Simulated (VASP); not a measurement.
Input of a VASP 6.6.1 run:

File INCAR:

```
PREC = Accurate ; ENCUT = 400
EDIFF = 1E-6 ; ISMEAR = 0
SIGMA = 0.01 ; LREAL = False
LASPH = True ; NELM = 120
ALGO = Normal ; ISIF = 2
LWAVE = False ; LCHARG = False
GGA = CA ; NBANDS = 8
GGA_COMPAT = False ; NELMDL = -8
```

KPOINTS

```
Automatic mesh
0
Gamma
  1 1 1
```

The input POSCAR:

```
H
1.0
    8.0000000000      0.0000000000      0.0000000000
    0.0000000000      8.0000000000      0.0000000000
    0.0000000000      0.0000000000      8.0000000000
H
2
Direct
    0.5000000000      0.5000000000      0.4312500000
    0.5000000000      0.5000000000      0.5687500000
```

Potentials or basis: VASP PAW LDA potentials, release 64 (H).

Command:

```sh
$ cat potpaw_LDA.64/H/POTCAR > POTCAR
$ mpirun -np 1 vasp_gam > vasp.out
```

Task: Predict the largest force.

Result: 4.355 eV/Å.

Task: Predict the gap between the frontier levels.

Result: 7.73 eV.

Forces on the atoms (eV/Å):
```
H    0.000  0.000  4.355
H    0.000  0.000 -4.355
```

The LDA single point behind this (2 atoms in its input) took 9.1 s of wall time on one MPI rank of AMD EPYC 7R43 (Zen 3). The host was shared with other jobs, which can slow a run.
